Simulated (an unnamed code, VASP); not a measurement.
WS2: VASP beside the unnamed code

```
W S
1.0
     3.14578    0.00000    0.00000
    -1.57289    2.72432    0.00000
     0.00000    0.00000   16.95342
W S
1 2
Cartesian
  0.0000 1.8162 0.0000
  1.5729 0.9081 15.3867
  1.5729 0.9081 1.5667
```

Change from the starting cell: atom 3 moved 0.45 Å; relaxed back.

Alike in both runs: functional PBEsol; k mesh 12 × 12 × 2; occupations gaussian, width 0.05 eV; no spin polarisation.

The unnamed code relaxed the structure, and its values are those at the end. VASP's run is a single point on that final structure, the one shown.

|  | VASP | unnamed code |
| --- | --- | --- |
| version | VASP 6.6.1 | unnamed code |
| potentials or method | VASP PAW PBE potentials, release 64 (W_sv, S) | scalar-relativistic, plane waves, PAW |
| plane-wave cutoff (eV) | 500 | 420 |
| valence electrons in the cell | 26 | 26 |

|  | VASP | unnamed code | unnamed code less VASP |
| --- | --- | --- | --- |
| gap on the k mesh at the Fermi level (eV) | 1.94 | 1.94 | -0.005 |
| least direct gap on the mesh (eV) | 1.94 | 1.94 | -0.005 |
| rms of the force components (eV/Å) | 0.012 | 0.001 | -0.0108 |

VASP's potentials were made for PBE, not for PBEsol. The functional is the same, so the differences come from potentials, cutoffs and numerics. The unnamed code's warnings: stress scf threshold loose, xc potential rough in thin density.

Neither program's run includes spin-orbit coupling.

Run times:

- unnamed code: 187 s of wall time on 1 thread of an Arm Neoverse V2, started by `dft run input.yaml --threads 1 --pin off --max-ram 2560MiB --backend cpu --events-out ev --progress --plain --runs-dir out`.

Each time is that of a single run on a shared host, so it is rough. The unnamed code's time covers its whole relaxation, of 6 steps. The unnamed code was a development build.
